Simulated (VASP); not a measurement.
# Ni (Im-3m) in VASP: notebook

The runs below take Ni through density of states, with LDA.

All numbers are computed with VASP 6.6.1; they aren't measurements. Logs are shortened: lines on timing, memory, paths and dates and some standing lists are left out, and cuts for length are marked.

## Step 1: The cell of the first run

It takes space group Im-3m (No. 229, cubic). Conventional cell: a = 2.767 Å, b = 2.767 Å, c = 2.767 Å, α = 90.00°, β = 90.00°, γ = 90.00°. Ni (site symmetry m-3m) has 14 Ni at 2.40 to 2.77 Å within 3.2 Å.

## Step 2: Density of states, LDA

POSCAR

```
Ni
1.0
   -1.3837154700      1.3837154700      1.3837154700
    1.3837154700     -1.3837154700      1.3837154700
    1.3837154700      1.3837154700     -1.3837154700
Ni
1
Direct
    0.0000000000      0.0000000000      0.0000000000
```

INCAR.step1

```
PREC = Accurate
ENCUT = 520
EDIFF = 1E-6
ISMEAR = -1
SIGMA = 0.05
LREAL = False
LASPH = True
NELM = 100
ALGO = Normal
ISIF = 2
LWAVE = False
LCHARG = True
LMAXMIX = 4
GGA = CA
NBANDS = 11
```

KPOINTS.step1

```
regular mesh
0
Gamma
  17 17 17
```

INCAR.step2

```
PREC = Accurate
ENCUT = 520
EDIFF = 1E-6
ISMEAR = -5
SIGMA = 0.05
LREAL = False
LASPH = True
NELM = 100
ALGO = Normal
ISIF = 2
LWAVE = False
LCHARG = False
LMAXMIX = 4
GGA = CA
LORBIT = 11
NEDOS = 2001
ICHARG = 11
```

KPOINTS.step2

```
regular mesh
0
Gamma
  26 26 26
```

Potentials or basis: VASP PAW LDA potentials, release 64 (Ni).

Launch:

```
> cat potpaw_LDA.64/Ni/POTCAR > POTCAR
> cp INCAR.step1 INCAR
> cp KPOINTS.step1 KPOINTS
> mpirun -np 1 vasp_std > vasp.out
> cp INCAR.step2 INCAR
> cp KPOINTS.step2 KPOINTS
> mpirun -np 1 vasp_std > vasp.out
```

OUTCAR:

```text
PREC = Accurate
   ENCUT = 520
   EDIFF = 1E-6
   ISMEAR = -5
   LREAL = False
   LASPH = True
   NELM = 100
   ISIF = 2
   GGA = CA
   LORBIT = 11
   ICHARG = 11

 ion  position               nearest neighbor table
   1  0.000  0.000  0.000-

  LATTYP: Found a body centered cubic cell.
 ALAT       =     2.7674309400

  Lattice vectors:

 A1 = (  -1.3837154700,   1.3837154700,   1.3837154700)
 A2 = (   1.3837154700,  -1.3837154700,   1.3837154700)
 A3 = (   1.3837154700,   1.3837154700,  -1.3837154700)

Analysis of symmetry for initial positions (statically):
=====================================================================
 Subroutine PRICEL returns:
 Original cell was already a primitive cell.

 Routine SETGRP: Setting up the symmetry group for a
 body centered cubic supercell.

 Subroutine GETGRP returns: Found 48 space group operations
 (whereof 48 operations were pure point group operations)
 out of a pool of 48 trial point group operations.

The static configuration has the point symmetry O_h .

Analysis of symmetry for dynamics (positions and initial velocities):
=====================================================================
 Subroutine PRICEL returns:
 Original cell was already a primitive cell.

 Routine SETGRP: Setting up the symmetry group for a
 body centered cubic supercell.

 Subroutine GETGRP returns: Found 48 space group operations
 (whereof 48 operations were pure point group operations)
 out of a pool of 48 trial point group operations.

The dynamic configuration has the point symmetry O_h .

 Subroutine INISYM returns: Found 48 space group operations
 (whereof 48 operations are pure point group operations),
 and found     1 'primitive' translations

----------------------------------------------------------------------------------------

                                     Primitive cell

  volume of cell :      10.5974

  direct lattice vectors                    reciprocal lattice vectors
    -1.383715470  1.383715470  1.383715470     0.000000000  0.361345964  0.361345964
     1.383715470 -1.383715470  1.383715470     0.361345964  0.000000000  0.361345964
     1.383715470  1.383715470 -1.383715470     0.361345964  0.361345964  0.000000000

  length of vectors
     2.396665497  2.396665497  2.396665497     0.511020363  0.511020363  0.511020363

  position of ions in fractional coordinates (direct lattice)
     0.000000000  0.000000000  0.000000000

  ion indices of the primitive-cell ions
   primitive index   ion index
[... 82 lines left out ...]
   ISYM   =      2    0-nonsym 1-usesym 2-fastsym
   POTIM  = 0.5000    time-step for ionic-motion
   TEBEG  =    0.0;   TEEND  =   0.0 temperature during run
   PSTRESS=    0.0 pullay stress
   NELECT =      10.0000    total number of electrons
   NUPDOWN=      -1.0000    fix difference up-down
   EMIN   =  10.00;   EMAX   =-10.00  energy-range for DOS
   EFERMI =   0.00;   METHOD = LEGACY
   ISMEAR =    -5;   SIGMA  =   0.05  broadening in eV -4-tet -1-fermi 0-gaus
   EFERMI_NEDOS =   21; number of points for ismear=-14 and -15
   IALGO  =     38    algorithm
   IMIX   =      4    mixing-type and parameters
     AMIX     =   0.40;   BMIX     =  1.00
     AMIX_MAG =   1.60;   BMIX_MAG =  1.00
  volume/ion in A,a.u.               =      10.60        71.51
  Fermi-wavevector in a.u.,A,eV,Ry     =   1.605738  3.034405 35.081190  2.578395
  Thomas-Fermi vector in A             =   2.702037
   LORBIT       =     11    0 simple, 1 ext, 2 COOP (PROOUT), +10 PAW based schemes
   GGA     = CA    functional components
   LHFCALC =     F    Hartree Fock is set to
   AEXX    =    0.0000 exact exchange contribution
   IVDW    =     0    specifies the selected vdW correction
   LEPSILON=     F    determine dielectric tensor
   LRPA    =     F    only Hartree local field effects (RPA)
 non-spin polarized calculation
 Fermi weights with tetrahedron method with Bloechl corrections
  energy-cutoff  :      520.00
  volume of cell :       10.60
 maximum number of plane-waves:       321
 NGX is ok and might be reduce to    18

 number of electron      10.0000004 magnetization

 Free energy of the ion-electron system (eV)
  ---------------------------------------------------
  ext. energy  EPLUGINS =         0.00000000
  ---------------------------------------------------
  free energy    TOTEN  =        -6.45811237 eV

  energy without entropy =       -6.45811237  energy(sigma->0) =       -6.45811237

 E-fermi :   9.2275     XC(G=0): -13.7660

 val. band max:        9.2738219681   @ k =  -0.3846   0.3846   0.0769
 cond. band min:       9.2332210417   @ k =  -0.2308   0.2692   0.1538
 fundamental gap:     -0.0406009264
 Fermi energy:         9.2274632128

 k-point     1 :       0.0000    0.0000    0.0000
  band No.  band energies     occupation
      1       0.2641      2.00000
      2       7.2485      2.00000
      3       7.2485      2.00000
      4       7.2485      2.00000
      5       8.6784      2.00000
      6       8.6784      2.00000
      7      36.0706      0.00000
      8      36.0706      0.00000
      9      36.0706      0.00000
[... 265 lines left out ...]
 k-point    24 :       0.3846    0.0385    0.0000
  band No.  band energies     occupation
      1       4.5897      2.00000
      2       6.3524      2.00000
      3       8.1516      2.00000
      4       8.6130      2.00000
      5       8.8949      2.04931
      6       9.5368     -0.01570
      7      18.2808      0.00000
      8      28.7549      0.00000
      9      30.0075      0.00000

 [... further k-points ...]

------------------------ aborting loop because EDIFF is reached ----------------------------------------

  FORCE on cell =-STRESS in cart. coord.  units (eV):
  Direction    XX          YY          ZZ          XY          YZ          ZX
  --------------------------------------------------------------------------------------
  -------------------------------------------------------------------------------------
  Total       -0.8150391     -0.8150391     -0.8150391     -0.0000000      0.0000000     -0.0000000
  in kB     -123.2221164   -123.2221164   -123.2221164     -0.0000000      0.0000000     -0.0000000
  external PRESSURE =    -123.2221164 kB  Pullay stress =       0.0000000 kB

 VOLUME and BASIS-vectors are now :
 -----------------------------------------------------------------------------
  energy-cutoff  :      520.00
  volume of cell :       10.60
      direct lattice vectors                 reciprocal lattice vectors
    -1.383715470  1.383715470  1.383715470     0.000000000  0.361345964  0.361345964
     1.383715470 -1.383715470  1.383715470     0.361345964  0.000000000  0.361345964
     1.383715470  1.383715470 -1.383715470     0.361345964  0.361345964  0.000000000

 POSITION                                       TOTAL-FORCE (eV/Angst)
 -----------------------------------------------------------------------------------
      0.00000      0.00000      0.00000         0.000000     -0.000000      0.000000
 -----------------------------------------------------------------------------------
    total drift:                               -0.000000      0.000000      0.000000

  FREE ENERGIE OF THE ION-ELECTRON SYSTEM (eV)
  ---------------------------------------------------
  free  energy   TOTEN  =        -6.4581123738 eV

  energy  without entropy=       -6.4581123738  energy(sigma->0) =       -6.45811237

 total charge

# of ion       s       p       d       tot
------------------------------------------
    1        0.503   0.509   8.360   9.372
```

OUTCAR.step1:

```text
PREC = Accurate
   ENCUT = 520
   EDIFF = 1E-6
   ISMEAR = -1
   LREAL = False
[... 552 lines left out ...]

 POSITION                                       TOTAL-FORCE (eV/Angst)
 -----------------------------------------------------------------------------------
      0.00000      0.00000      0.00000         0.000000     -0.000000     -0.000000
 -----------------------------------------------------------------------------------
    total drift:                                0.000000      0.000000      0.000000

  FREE ENERGIE OF THE ION-ELECTRON SYSTEM (eV)
  ---------------------------------------------------
  free  energy   TOTEN  =        -6.4667434464 eV

  energy  without entropy=       -6.4506360510  energy(sigma->0) =       -6.45868975
```

Run time: 46 s. Hardware: 1 thread of Intel Xeon Platinum 8488C (Sapphire Rapids), shared host; peak memory 0.19 GiB.

Results:

| Quantity | Value |
| --- | --- |
| Valence electrons inside the program's atomic spheres | Ni 9.37 |

Levels at points of the mesh, in eV from the Fermi level:
| k point | band 2 | band 3 | band 4 | band 5 | band 6 | band 7 | band 8 | band 9 |
| --- | --- | --- | --- | --- | --- | --- | --- | --- |
| (0.00, 0.00, 0.00) | -1.98 | -1.98 | -1.98 | -0.55 | -0.55 | 26.84 | 26.84 | 26.84 |
| (0.50, 0.00, 0.00) | -2.96 | -0.61 | -0.38 | 0.35 | 0.42 | 6.94 | 19.44 | 20.43 |
| (0.50, 0.50, 0.50) | -4.07 | 0.18 | 0.18 | 0.18 | 10.00 | 10.00 | 10.00 | 16.20 |

Caveat: the run has no spin polarisation; tetrahedron occupations give inexact forces and stress in metals.

## Step 3: Density of states, LDA, collinear spin, ferromagnetic start

POSCAR is that of step 2.

INCAR.step1

```
SYSTEM = Ni
ALGO = Normal ; EDIFF = 1E-7
ENCUT = 520 ; ISIF = 2
ISMEAR = -1 ; ISPIN = 2
LASPH = .True. ; LCHARG = .True.
LMAXMIX = 4 ; LREAL = .False.
LWAVE = .False. ; MAGMOM = 1.5
NBANDS = 15 ; NELM = 150
PREC = Accurate ; SIGMA = 0.05
```

KPOINTS.step1

```
k-points
0
Gamma
  17 17 17
  0 0 0
```

INCAR.step2

```
SYSTEM = Ni
ALGO = Normal ; EDIFF = 1E-7
ENCUT = 520 ; ICHARG = 11
ISIF = 2 ; ISMEAR = -5
ISPIN = 2 ; LASPH = .True.
LCHARG = .False. ; LMAXMIX = 4
LORBIT = 11 ; LREAL = .False.
LWAVE = .False. ; MAGMOM = 1.5
NEDOS = 2001 ; NELM = 150
PREC = Accurate ; SIGMA = 0.05
```

KPOINTS.step2

```
k-points
0
Gamma
  26 26 26
  0 0 0
```

Potentials or basis: VASP PAW LDA potentials, release 64 (Ni).

Launch:

```
> cat potpaw_LDA.64/Ni/POTCAR > POTCAR
> cp INCAR.step1 INCAR
> cp KPOINTS.step1 KPOINTS
> mpirun -np 1 vasp_std > vasp.out
> cp INCAR.step2 INCAR
> cp KPOINTS.step2 KPOINTS
> mpirun -np 1 vasp_std > vasp.out
```

OUTCAR:

```text
SYSTEM = Ni
   EDIFF = 1E-7
   ENCUT = 520
   ICHARG = 11
   ISIF = 2
   ISMEAR = -5
   ISPIN = 2
   LASPH = .True.
   LORBIT = 11
   LREAL = .False.
   NELM = 150
   PREC = Accurate

 ion  position               nearest neighbor table
   1  0.000  0.000  0.000-

  LATTYP: Found a body centered cubic cell.
 ALAT       =     2.7674309400

  Lattice vectors:

 A1 = (  -1.3837154700,   1.3837154700,   1.3837154700)
 A2 = (   1.3837154700,  -1.3837154700,   1.3837154700)
 A3 = (   1.3837154700,   1.3837154700,  -1.3837154700)

Analysis of symmetry for initial positions (statically):
=====================================================================
 Subroutine PRICEL returns:
 Original cell was already a primitive cell.

 Routine SETGRP: Setting up the symmetry group for a
 body centered cubic supercell.

 Subroutine GETGRP returns: Found 48 space group operations
 (whereof 48 operations were pure point group operations)
 out of a pool of 48 trial point group operations.

The static configuration has the point symmetry O_h .

Analysis of symmetry for dynamics (positions and initial velocities):
=====================================================================
 Subroutine PRICEL returns:
 Original cell was already a primitive cell.

 Routine SETGRP: Setting up the symmetry group for a
 body centered cubic supercell.

 Subroutine GETGRP returns: Found 48 space group operations
 (whereof 48 operations were pure point group operations)
 out of a pool of 48 trial point group operations.

The dynamic configuration has the point symmetry O_h .

Analysis of structural, dynamic, and magnetic symmetry:
=====================================================================
 Subroutine PRICEL returns:
 Original cell was already a primitive cell.

 Routine SETGRP: Setting up the symmetry group for a
 body centered cubic supercell.

 Subroutine GETGRP returns: Found 48 space group operations
 (whereof 48 operations were pure point group operations)
 out of a pool of 48 trial point group operations.

[... 154 lines left out ...]

 spin component 1

 k-point     1 :       0.0000    0.0000    0.0000
  band No.  band energies     occupation
      1       0.2470      1.00000
      2       7.0497      1.00000
      3       7.0497      1.00000
      4       7.0497      1.00000
      5       8.5077      1.00000
      6       8.5077      1.00000
      7      36.0718      0.00000
      8      36.0718      0.00000
      9      36.0718      0.00000
     10      41.1645      0.00000
[... 287 lines left out ...]
 k-point    24 :       0.3846    0.0385    0.0000
  band No.  band energies     occupation
      1       4.4906      1.00000
      2       6.1692      1.00000
      3       8.0611      1.00000
      4       8.4311      1.00000
      5       8.7279      1.00197
      6       9.3353      0.14095
      7      18.1932      0.00000
      8      28.7387      0.00000
      9      29.9646      0.00000
     10      34.0791      0.00000

 [... further k-points ...]

 spin component 2

 k-point     1 :       0.0000    0.0000    0.0000
  band No.  band energies     occupation
      1       0.2828      1.00000
      2       7.4757      1.00000
      3       7.4757      1.00000
      4       7.4757      1.00000
      5       8.8626      1.00000
      6       8.8626      1.00000
      7      36.0680      0.00000
      8      36.0680      0.00000
      9      36.0680      0.00000
     10      41.1843      0.00000
[... 287 lines left out ...]
 k-point    24 :       0.3846    0.0385    0.0000
  band No.  band energies     occupation
      1       4.6975      1.00000
      2       6.5613      1.00000
      3       8.2458      1.00000
      4       8.8156      1.00000
      5       9.0769      0.98910
      6       9.7735      0.00000
      7      18.3817      0.00000
      8      28.7715      0.00000
      9      30.0563      0.00000
     10      34.1976      0.00000

 [... further k-points ...]

------------------------ aborting loop because EDIFF is reached ----------------------------------------

  FORCE on cell =-STRESS in cart. coord.  units (eV):
  Direction    XX          YY          ZZ          XY          YZ          ZX
  --------------------------------------------------------------------------------------
  -------------------------------------------------------------------------------------
  Total       -0.7851371     -0.7851371     -0.7851371      0.0000000      0.0000000      0.0000000
  in kB     -118.7013652   -118.7013652   -118.7013652      0.0000000      0.0000000      0.0000000
  external PRESSURE =    -118.7013652 kB  Pullay stress =       0.0000000 kB

 VOLUME and BASIS-vectors are now :
 -----------------------------------------------------------------------------
  energy-cutoff  :      520.00
  volume of cell :       10.60
      direct lattice vectors                 reciprocal lattice vectors
    -1.383715470  1.383715470  1.383715470     0.000000000  0.361345964  0.361345964
     1.383715470 -1.383715470  1.383715470     0.361345964  0.000000000  0.361345964
     1.383715470  1.383715470 -1.383715470     0.361345964  0.361345964  0.000000000

 POSITION                                       TOTAL-FORCE (eV/Angst)
 -----------------------------------------------------------------------------------
      0.00000      0.00000      0.00000        -0.000000      0.000000     -0.000000
 -----------------------------------------------------------------------------------
    total drift:                               -0.000000     -0.000000     -0.000000

  FREE ENERGIE OF THE ION-ELECTRON SYSTEM (eV)
  ---------------------------------------------------
  free  energy   TOTEN  =        -6.4607270547 eV

  energy  without entropy=       -6.4607270547  energy(sigma->0) =       -6.46072705

 total charge

# of ion       s       p       d       tot
------------------------------------------
    1        0.503   0.510   8.359   9.372

 magnetization (x)

# of ion       s       p       d       tot
------------------------------------------
    1       -0.002  -0.008   0.439   0.428
```

Wall time 3.2 min (1 thread of Intel Xeon Platinum 8259CL at 2.50GHz (Skylake/Cascade Lake), shared host); peak memory 0.26 GiB.

Results:

```
Net moment                                            : 0.41 μB per cell
Site moments                                          : Ni +0.43 μB
Valence electrons inside the program's atomic spheres : Ni 9.37
```

Caveat: tetrahedron occupations give inexact forces and stress in metals.

## Step 4: Density of states, LDA, collinear spin, ferromagnetic start

POSCAR is that of step 3.

INCAR.step1

```
SYSTEM = Ni
ALGO = Normal ; EDIFF = 1E-6
ENCUT = 520 ; ISIF = 2
ISMEAR = -1 ; ISPIN = 2
LASPH = .TRUE. ; LCHARG = .TRUE.
LMAXMIX = 4 ; LREAL = .FALSE.
LWAVE = .FALSE. ; MAGMOM = 0.5
NBANDS = 15 ; NELM = 150
PREC = Accurate ; SIGMA = 0.05
```

KPOINTS.step1

```
k-points
0
G
  17 17 17
  0 0 0
```

INCAR.step2

```
SYSTEM = Ni
ALGO = Normal ; EDIFF = 1E-6
ENCUT = 520 ; ICHARG = 11
ISIF = 2 ; ISMEAR = -5
ISPIN = 2 ; LASPH = .TRUE.
LCHARG = .FALSE. ; LMAXMIX = 4
LORBIT = 11 ; LREAL = .FALSE.
LWAVE = .FALSE. ; MAGMOM = 0.5
NBANDS = 15 ; NEDOS = 1001
NELM = 150 ; PREC = Accurate
SIGMA = 0.05
```

KPOINTS.step2

```
k-points
0
G
  26 26 26
  0 0 0
```

Launch:

```
> cat potpaw_LDA.64/Ni/POTCAR > POTCAR
> cp INCAR.step1 INCAR
> cp KPOINTS.step1 KPOINTS
> mpirun -np 1 vasp_std > vasp.out
> cp INCAR.step2 INCAR
> cp KPOINTS.step2 KPOINTS
> mpirun -np 1 vasp_std > vasp.out
```

Wall time 4.1 min (1 thread of Intel Xeon Platinum 8259CL at 2.50GHz (Skylake/Cascade Lake), shared host); peak memory 0.33 GiB.

The run converged. Its results:

```yaml
Net_moment: 0.41 μB per cell
Site_moments: Ni +0.43 μB
Valence_electrons_inside_the_program's_atomic_spheres: Ni 9.37
```

Levels at points of the mesh, in eV from the Fermi level:
Spin up:
```csv
k point,band 1,band 2,band 3,band 4,band 5,band 6,band 7,band 8,band 9,band 10
"(0.00, 0.00, 0.00)",-9.01,-2.20,-2.20,-2.20,-0.74,-0.74,26.82,26.82,26.82,31.91
"(0.50, 0.00, 0.00)",-4.65,-3.17,-0.82,-0.58,0.17,0.31,6.80,19.41,20.36,24.29
"(0.50, 0.50, 0.50)",-4.21,-4.21,-0.07,-0.07,-0.07,9.95,9.95,9.95,16.11,16.11
```
Spin down:
```tsv
k point	band 2	band 3	band 4	band 5	band 6	band 7	band 8	band 9
(0.00, 0.00, 0.00)	-1.78	-1.78	-1.78	-0.39	-0.39	26.82	26.82	26.82
(0.50, 0.00, 0.00)	-2.78	-0.43	-0.22	0.34	0.65	7.05	19.42	20.45
(0.50, 0.50, 0.50)	-3.97	0.41	0.41	0.41	10.01	10.01	10.01	16.25
```

Caveat: tetrahedron occupations give inexact forces and stress in metals.
